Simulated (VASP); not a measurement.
Set up this calculation in VASP 6.6.1, as the native input.

* Task: relaxation of cell and atoms
* Functional: BLYP
* Potentials or basis: VASP PAW PBE potentials, release 64 (Hg_sv_GW)
* Cutoff: 550 eV
* k mesh: 11 × 11 × 3
* Occupations: fermi-dirac, width 0.1 eV
* Spin: no spin polarisation
* Dipole correction: no
* Further INCAR settings: ALGO = Normal; EDIFF = 1e-07; IBRION = 2; EDIFFG = -0.01; NSW = 80; ISIF = 3

The structure of Hg lies in POSCAR:

```
Hg
1.0
    3.1954827370      0.0000000000      0.0000000000
   -1.5977413685      2.7673692276      0.0000000000
    0.0000000000      0.0000000000     10.4364466190
Hg
4
Direct
    0.0000000000      0.0000000000      0.0000000000
    0.0000000000      0.0000000000      0.5000000000
    0.3333333333      0.6666666667      0.2500000000
    0.6666666667      0.3333333333      0.7500000000
```

These files were run (other wordings do the same):

INCAR

```
PREC = Accurate
ENCUT = 550
EDIFF = 1E-7
ISMEAR = -1
SIGMA = 0.1
LREAL = F
LASPH = T
NELM = 120
ALGO = Normal
ISIF = 3
LWAVE = F
LCHARG = F
GGA = B5
ALDAX = 1.0
AGGAX = 1.0
AGGAC = 1.0
ALDAC = 0.0
IBRION = 2
NSW = 80
EDIFFG = -0.01
GGA_COMPAT = F
NELMIN = 4
```

KPOINTS

```
Automatic mesh
0
Gamma
  11 11 3
```

Potentials or basis: VASP PAW PBE potentials, release 64 (Hg_sv_GW).

Run with:

```bash
$ cat potpaw_PBE.64/Hg_sv_GW/POTCAR > POTCAR
$ mpirun -np 1 vasp_std > vasp.out
```

Results of the run:

* Relaxed volume: 33.11 Å³/atom
* Relaxed cell: a = 3.626 Å, b = 3.626 Å, c = 11.634 Å, α = 90.00°, β = 90.00°, γ = 120.00°
* Space group after relaxing (to 0.1 Å): P6_3/mmc (No. 194)
* Energy gained by relaxing: 270.7 meV/atom
* Ionic steps: 12
* Pressure after relaxing: 0.0 GPa
* Band gap on the k mesh: 0.73 eV (least direct gap 1.28 eV)

Caveat: the volume moved by over 15 % at a fixed basis, so the end points are rough; the PAW data sets were made with another functional, which shifts forces and pressure a little; spin-orbit coupling is left out, which moves the levels of the heavy elements.

It took 18 min on 1 thread of Intel(R) Xeon(R) Platinum 8488C (Sapphire Rapids) (shared host), peak memory 0.29 GiB.
